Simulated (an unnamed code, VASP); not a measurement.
One calculation of Nb3Sn, two programs

File POSCAR:

```
Nb3Sn
1.0
    5.2821000000      0.0000000000      0.0000000000
    0.0000000000      5.2821000000      0.0000000000
    0.0000000000      0.0000000000      5.2821000000
Sn Nb
2 6
Direct
    0.5000000000      0.5000000000      0.5000000000
    0.0000000000      0.0000000000      0.0000000000
    0.0000000000      0.5000000000      0.2500000000
    0.0000000000      0.5000000000      0.7500000000
    0.5000000000      0.2500000000      0.0000000000
    0.7500000000      0.0000000000      0.5000000000
    0.5000000000      0.7500000000      0.0000000000
    0.2500000000      0.0000000000      0.5000000000
```

File INCAR.step1:

```
PREC = Accurate ; ENCUT = 520
ISMEAR = -1 ; SIGMA = 0.05
LREAL = F ; LASPH = T
NELM = 100 ; NBANDS = 63
GGA = PE ; ALGO = Normal
EDIFF = 1E-4 ; LWAVE = T
LCHARG = F
```

Contents of INCAR.step2:

```
PREC = Accurate ; ENCUT = 520
EDIFF = 1E-6 ; ISMEAR = -1
SIGMA = 0.05 ; LREAL = F
LASPH = T ; NELM = 100
ALGO = Normal ; ISIF = 2
LWAVE = F ; LCHARG = T
METAGGA = R2SCAN ; LMIXTAU = T
LELF = T ; LVHAR = T
NBANDS = 63 ; ISTART = 1
```

KPOINTS

```
regular mesh
0
Gamma
  5 5 5
```

The input input.yaml:

```yaml
crystal:
  lattice:
    - [5.2821, 0.0, 0.0]
    - [0.0, 5.2821, 0.0]
    - [0.0, 0.0, 5.2821]
  atoms:
    - { symbol: Sn, position: [0.5, 0.5, 0.5] }
    - { symbol: Sn, position: [0.0, 0.0, 0.0] }
    - { symbol: Nb, position: [0.0, 0.5, 0.25] }
    - { symbol: Nb, position: [0.0, 0.5, 0.75] }
    - { symbol: Nb, position: [0.5, 0.25, 0.0] }
    - { symbol: Nb, position: [0.75, 0.0, 0.5] }
    - { symbol: Nb, position: [0.5, 0.75, 0.0] }
    - { symbol: Nb, position: [0.25, 0.0, 0.5] }
hamiltonian:
  xc: r2scan
  pseudopotentials: { kind: paw }
kpoints:
  mp_grid: { grid: [5, 5, 5] }
  band_path:
    path:
      - [[0.0, 0.0, 0.0], [0.0, 0.5, 0.0], [0.5, 0.5, 0.0], [0.0, 0.0, 0.0], [0.5, 0.5, 0.5], [0.0, 0.5, 0.0]]
      - [[0.5, 0.5, 0.0], [0.5, 0.5, 0.5]]
    npoints: 10
scf:
  occupations: { method: fermi_dirac, width: 0.05 }
  n_extra_bands: 20
output:
  forces: true
  stress: true
  eigenvalues: true
  fatbands: false
  write_density: true
  write_potential: true
  elf: true
  volumetric_format: npy
```

Alike in both runs: functional r2SCAN; k mesh 5 × 5 × 5; occupations fermi-dirac, width 0.05 eV; no spin polarisation.

|  | VASP | unnamed code |
| --- | --- | --- |
| version | VASP 6.6.1 | unnamed code |
| potentials or method | VASP PAW PBE potentials, release 64 (Sn_d, Nb_sv) | unnamed-code PAW |
| plane-wave cutoff (eV) | 520 | 500 |
| valence electrons in the cell | 106 | 106 |
| task | single point | band structure |

```tsv
	VASP	unnamed code	unnamed code less VASP
gap on the k mesh at the Fermi level (eV)	none	none	-
pressure (GPa)	2.1	2.2	+0.09
```

VASP's potentials were made for PBE, not for r2SCAN. A gap of «none» marks a metal or a gap that the smearing closes.

Run times:

- unnamed code: 14 s of wall time on 4 threads of an Arm Neoverse V1, started by `dft run input.yaml --threads 4 --pin off --max-ram 11264MiB --backend cpu --events-out ev --progress --plain --runs-dir out`.

Each run was timed once on a host shared with other jobs, which can slow it. A time includes anything else that the run computed. The unnamed code was a development build. These times show the scale of the cost.
